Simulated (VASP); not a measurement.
# TaN (P-62m) in VASP: single point with LDA

Aim: the single point of TaN with LDA.

All numbers are computed with VASP 6.6.1; they aren't measurements. Logs are shortened: lines on timing, memory, paths and dates and some standing lists are left out, and cuts for length are marked.

## Step 1: The cell of the first run

It takes space group P-62m (No. 189, hexagonal). The conventional cell has a = 5.208 Å, b = 5.208 Å, c = 2.915 Å, α = 90.00°, β = 90.00°, γ = 120.00°. Within 2.7 Å of Ta (site symmetry -62m) lie 3 N at 2.04 Å. Ta (site symmetry -6) has 6 N at 2.17 Å and 5 Ta at 2.91 to 3.01 Å within 3.1 Å. Within 2.8 Å of N (site symmetry m2m) lie 5 Ta at 2.04 to 2.17 Å and 4 N at 2.78 Å.

## Step 2: Single point, LDA

Input file INCAR:

```
SYSTEM = TaN
ALGO = Normal ; EDIFF = 1E-6
ENCUT = 600 ; GGA = CA
GGA_COMPAT = .FALSE. ; ISIF = 2
ISMEAR = 0 ; LASPH = .TRUE.
LCHARG = .FALSE. ; LREAL = .FALSE.
LWAVE = .FALSE. ; NBANDS = 33
NELM = 120 ; PREC = Accurate
SIGMA = 0.1
```

Input file KPOINTS:

```
k-points
0
G
  9 9 12
  0 0 0
```

Input file POSCAR:

```
TaN
1.0
    5.2084955009      0.0000000000      0.0000000000
   -2.6042477504      4.5106894192      0.0000000000
    0.0000000000      0.0000000000      2.9147477500
Ta N
3 3
Direct
    0.0000000000      0.0000000000      0.0000000000
    0.3333333333      0.6666666667      0.5000000000
    0.6666666667      0.3333333333      0.5000000000
    0.3920723021      0.0000000000      0.0000000000
    0.6079276979      0.6079276979      0.0000000000
    0.0000000000      0.3920723021      0.0000000000
```

Potentials or basis: VASP PAW LDA potentials, release 64 (Ta_pv, N).

The run is started by

```sh
> cat potpaw_LDA.64/Ta_pv/POTCAR potpaw_LDA.64/N/POTCAR > POTCAR
> mpirun -np 1 vasp_std > vasp.out
```

OUTCAR:

```text
SYSTEM = TaN
   EDIFF = 1E-6
   ENCUT = 600
   GGA = CA
   ISIF = 2
   ISMEAR = 0
   LASPH = .TRUE.
   LREAL = .FALSE.
   NELM = 120
   PREC = Accurate

 ion  position               nearest neighbor table
   1  0.000  0.000  0.000-   6 2.04   5 2.04   4 2.04   3 3.34   2 3.34   2 3.34   3 3.34   2 3.34
                             2 3.34   3 3.34   3 3.34   3 3.34   3 3.34   2 3.34   2 3.34
   2  0.333  0.667  0.500-   4 2.17   4 2.17   6 2.17   6 2.17   5 2.17   5 2.17   3 3.01   3 3.01
                             3 3.01   1 3.34   1 3.34   1 3.34   1 3.34   1 3.34   1 3.34
   3  0.667  0.333  0.500-   6 2.17   6 2.17   4 2.17   4 2.17   5 2.17   5 2.17   2 3.01   2 3.01
                             2 3.01   1 3.34   1 3.34   1 3.34   1 3.34   1 3.34   1 3.34
   4  0.392  0.000  0.000-   1 2.04   2 2.17   2 2.17   3 2.17   3 2.17
   5  0.608  0.608  0.000-   1 2.04   3 2.17   3 2.17   2 2.17   2 2.17
   6  0.000  0.392  0.000-   1 2.04   3 2.17   3 2.17   2 2.17   2 2.17

  LATTYP: Found a hexagonal cell.
 ALAT       =     5.2084955009
 C/A-ratio  =     0.5596141438

  Lattice vectors:

 A1 = (   5.2084955009,   0.0000000000,   0.0000000000)
 A2 = (  -2.6042477504,   4.5106894192,   0.0000000000)
 A3 = (   0.0000000000,   0.0000000000,   2.9147477500)

Analysis of symmetry for initial positions (statically):
=====================================================================
 Subroutine PRICEL returns:
 Original cell was already a primitive cell.

 Routine SETGRP: Setting up the symmetry group for a
 hexagonal supercell.

 Subroutine GETGRP returns: Found 12 space group operations
 (whereof 12 operations were pure point group operations)
 out of a pool of 24 trial point group operations.

The static configuration has the point symmetry D_3h.

Analysis of symmetry for dynamics (positions and initial velocities):
=====================================================================
 Subroutine PRICEL returns:
 Original cell was already a primitive cell.

 Routine SETGRP: Setting up the symmetry group for a
 hexagonal supercell.

 Subroutine GETGRP returns: Found 12 space group operations
 (whereof 12 operations were pure point group operations)
 out of a pool of 24 trial point group operations.

The dynamic configuration has the point symmetry D_3h.

 Subroutine INISYM returns: Found 12 space group operations
 (whereof 12 operations are pure point group operations),
 and found     1 'primitive' translations

----------------------------------------------------------------------------------------

                                     Primitive cell

  volume of cell :      68.4788

  direct lattice vectors                    reciprocal lattice vectors
     5.208495501  0.000000000  0.000000000     0.191994022  0.110847800  0.000000000
    -2.604247750  4.510689419  0.000000000     0.000000000  0.221695601  0.000000000
     0.000000000  0.000000000  2.914747750     0.000000000  0.000000000  0.343082862

  length of vectors
     5.208495501  5.208495501  2.914747750     0.221695601  0.221695601  0.343082862

  position of ions in fractional coordinates (direct lattice)
     0.000000000  0.000000000  0.000000000
     0.333333333  0.666666667  0.500000000
     0.666666667  0.333333333  0.500000000
     0.392072302  0.000000000  0.000000000
     0.607927698  0.607927698  0.000000000
     0.000000000  0.392072302  0.000000000

  ion indices of the primitive-cell ions
   primitive index   ion index
                 1           1
                 2           2
                 3           3
                 4           4
                 5           5
                 6           6

----------------------------------------------------------------------------------------

 KPOINTS: k-points

Automatic generation of k-mesh.
 Grid dimensions read from file:
 generate k-points for:    9    9   12

 Generating k-lattice:

  Cartesian coordinates                     Fractional coordinates (reciprocal lattice)
     0.021332669  0.012316422  0.000000000     0.111111111  0.000000000  0.000000000
     0.000000000  0.024632845  0.000000000     0.000000000  0.111111111  0.000000000
     0.000000000  0.000000000  0.028590238     0.000000000  0.000000000  0.083333333

  Length of vectors
     0.024632845  0.024632845  0.028590238

  Shift w.r.t. Gamma in fractional coordinates (k-lattice)
     0.000000000  0.000000000  0.000000000

 Subroutine IBZKPT returns following result:
 ===========================================

 Found     84 irreducible k-points:

 Following reciprocal coordinates:
            Coordinates               Weight
  0.000000  0.000000  0.000000      1.000000
  0.111111 -0.000000  0.000000      6.000000
  0.222222 -0.000000  0.000000      6.000000
  0.333333 -0.000000  0.000000      6.000000
  0.444444 -0.000000  0.000000      6.000000
  0.111111  0.111111  0.000000      6.000000
[... 16 lines left out ...]
  0.333333  0.222222  0.083333     24.000000
  0.333333  0.333333  0.083333      4.000000
 [... further k-points ...]
   k-points           NKPTS =     84   k-points in BZ     NKDIM =     84   number of bands    NBANDS=     33
   number of dos      NEDOS =    301   number of ions     NIONS =      6
   total plane-waves  NPLWV =  42336
   dimension x,y,z NGX =    42 NGY =   42 NGZ =   24
   dimension x,y,z NGXF=    84 NGYF=   84 NGZF=   48
   ions per type =               3   3
   NGX,Y,Z   is equivalent  to a cutoff of  13.41, 13.41, 13.69 a.u.
   NGXF,Y,Z  is equivalent  to a cutoff of  26.81, 26.81, 27.38 a.u.
 SYSTEM =  TaN
   PREC   = accura    normal or accurate (medium, high low for compatibility)
   ISTART =      0    job   : 0-new  1-cont  2-samecut
   ICHARG =      2    charge: 1-file 2-atom 10-const
   ISPIN  =      1    spin polarized calculation?
   LNONCOLLINEAR =      F non collinear calculations
   LSORBIT =      F    spin-orbit coupling
   LASPH  =      T    aspherical Exc in radial PAW
   ENCUT  =  600.0 eV  44.10 Ry    6.64 a.u.  10.40 10.40  5.82*2*pi/ulx,y,z
   NELM   =    120;   NELMIN=  2; NELMDL= -5     # of ELM steps
   EDIFF  = 0.1E-05   stopping-criterion for ELM
   LREAL  =      F    real-space projection
   EDIFFG = 0.1E-04   stopping-criterion for IOM
   NSW    =      0    number of steps for IOM
   IBRION =     -1    ionic relax: 0-MD 1-quasi-New 2-CG
   NFREE  =      0    steps in history (QN), initial steepest desc. (CG)
   ISIF   =      2    stress and relaxation
   ISYM   =      2    0-nonsym 1-usesym 2-fastsym
   POTIM  = 0.5000    time-step for ionic-motion
   TEBEG  =    0.0;   TEEND  =   0.0 temperature during run
   PSTRESS=    0.0 pullay stress
   NELECT =      48.0000    total number of electrons
   NUPDOWN=      -1.0000    fix difference up-down
   EMIN   =  10.00;   EMAX   =-10.00  energy-range for DOS
   EFERMI =   0.00;   METHOD = LEGACY
   ISMEAR =     0;   SIGMA  =   0.10  broadening in eV -4-tet -1-fermi 0-gaus
   EFERMI_NEDOS =   21; number of points for ismear=-14 and -15
   IALGO  =     38    algorithm
   IMIX   =      4    mixing-type and parameters
     AMIX     =   0.40;   BMIX     =  1.00
     AMIX_MAG =   1.60;   BMIX_MAG =  1.00
  volume/ion in A,a.u.               =      11.41        77.02
  Fermi-wavevector in a.u.,A,eV,Ry     =   1.454241  2.748118 28.773847  2.114818
  Thomas-Fermi vector in A             =   2.571415
   LORBIT       =      0    0 simple, 1 ext, 2 COOP (PROOUT), +10 PAW based schemes
   GGA     = CA    functional components
   LHFCALC =     F    Hartree Fock is set to
   AEXX    =    0.0000 exact exchange contribution
   IVDW    =     0    specifies the selected vdW correction
   LEPSILON=     F    determine dielectric tensor
   LRPA    =     F    only Hartree local field effects (RPA)
 non-spin polarized calculation
 Gauss-broadening in eV      SIGMA  =   0.10
  energy-cutoff  :      600.00
  volume of cell :       68.48
 maximum number of plane-waves:      2324
 NGX is ok and might be reduce to    42

 number of electron      48.0000002 magnetization

 Free energy of the ion-electron system (eV)
  ---------------------------------------------------
  ext. energy  EPLUGINS =         0.00000000
  ---------------------------------------------------
  free energy    TOTEN  =       -74.08158140 eV

  energy without entropy =      -74.07990722  energy(sigma->0) =      -74.08074431

 E-fermi :   8.1948     XC(G=0): -13.2099

 val. band max:        8.1497320010   @ k =   0.1111   0.1111   0.0833
 cond. band min:       8.2539602651   @ k =   0.1111  -0.0000   0.3333
 fundamental gap:      0.1042282641
 Fermi energy:         8.1947667278

 k-point     1 :       0.0000    0.0000    0.0000
  band No.  band energies     occupation
      1     -27.9117      2.00000
      2     -27.9117      2.00000
      3     -27.5634      2.00000
      4     -27.5634      2.00000
      5     -27.3925      2.00000
      6     -27.2858      2.00000
[... 25 lines left out ...]
     32      11.2176      0.00000
     33      11.2176      0.00000

 k-point     2 :       0.1111   -0.0000    0.0000
  band No.  band energies     occupation
      1     -27.9227      2.00000
      2     -27.9095      2.00000
      3     -27.5529      2.00000
      4     -27.5493      2.00000
      5     -27.3894      2.00000
      6     -27.2886      2.00000
[... 25 lines left out ...]
     32      11.1750      0.00000
     33      11.3141      0.00000
[... 754 lines left out ...]
     32      11.8145      0.00000
     33      12.0806      0.00000

 k-point    24 :       0.3333    0.3333    0.0833
  band No.  band energies     occupation
      1     -27.9461      2.00000
      2     -27.7403      2.00000
      3     -27.7403      2.00000
      4     -27.4323      2.00000
      5     -27.3984      2.00000
      6     -27.3984      2.00000
[... 25 lines left out ...]
     32      11.8406      0.00000
     33      11.8406      0.00000

 [... further k-points ...]

------------------------ aborting loop because EDIFF is reached ----------------------------------------

  FORCE on cell =-STRESS in cart. coord.  units (eV):
  Direction    XX          YY          ZZ          XY          YZ          ZX
  --------------------------------------------------------------------------------------
  -------------------------------------------------------------------------------------
  Total       -4.0511436     -4.0511436     -4.9161285     -0.0000000     -0.0000000      0.0000000
  in kB      -94.7833433    -94.7833433   -115.0211268     -0.0000000     -0.0000000      0.0000000
  external PRESSURE =    -101.5292711 kB  Pullay stress =       0.0000000 kB

 VOLUME and BASIS-vectors are now :
 -----------------------------------------------------------------------------
  energy-cutoff  :      600.00
  volume of cell :       68.48
      direct lattice vectors                 reciprocal lattice vectors
     5.208495501  0.000000000  0.000000000     0.191994022  0.110847800  0.000000000
    -2.604247750  4.510689419  0.000000000     0.000000000  0.221695601  0.000000000
     0.000000000  0.000000000  2.914747750     0.000000000  0.000000000  0.343082862

 POSITION                                       TOTAL-FORCE (eV/Angst)
 -----------------------------------------------------------------------------------
      0.00000      0.00000      0.00000        -0.000000     -0.000000      0.000000
     -0.00000      3.00713      1.45737        -0.000000     -0.000000      0.000000
      2.60425      1.50356      1.45737        -0.000000     -0.000000      0.000000
      2.04211      0.00000      0.00000         0.012468     -0.000000     -0.000000
      1.58319      2.74217      0.00000        -0.006234     -0.010798     -0.000000
     -1.02105      1.76852      0.00000        -0.006234      0.010798      0.000000
 -----------------------------------------------------------------------------------
    total drift:                               -0.000000     -0.000001     -0.000000

  FREE ENERGIE OF THE ION-ELECTRON SYSTEM (eV)
  ---------------------------------------------------
  free  energy   TOTEN  =       -74.0815813952 eV

  energy  without entropy=      -74.0799072240  energy(sigma->0) =      -74.08074431
```

Run time: 4.5 min. Hardware: 1 thread of Intel Xeon 8481C, shared host; peak memory 0.3 GiB.

What came out:

| Property | Result |
| --- | --- |
| Free energy | -74.0816 eV |
| Pressure | -10.2 GPa |
| Largest force | 0.012 eV/Å |
| Band gap on the k mesh | zero (bands 24 and 25 overlap by 3.10 eV) |

Forces on the atoms (eV/Å):
```
Ta   0.000  0.000  0.000
Ta   0.000  0.000  0.000
Ta   0.000  0.000  0.000
N    0.012  0.000  0.000
N   -0.006 -0.011  0.000
N   -0.006  0.011  0.000
```

Levels at points of the mesh, in eV from the Fermi level:
```csv
k point,band 20,band 21,band 22,band 23,band 24,band 25,band 26,band 27,band 28,band 29
"(0.00, 0.00, 0.00)",-5.07,-4.28,-3.35,-1.99,-0.99,-0.99,0.46,0.46,1.69,1.82
"(0.00, 0.00, 0.50)",-4.53,-4.37,-2.90,-2.90,1.78,1.78,1.95,2.10,2.10,3.16
```

Caveat: the cell stands under tension; spin-orbit coupling is left out, which moves the levels of the heavy elements.

The gap in the log of VASP goes by the Fermi energy; the results here count the filled bands.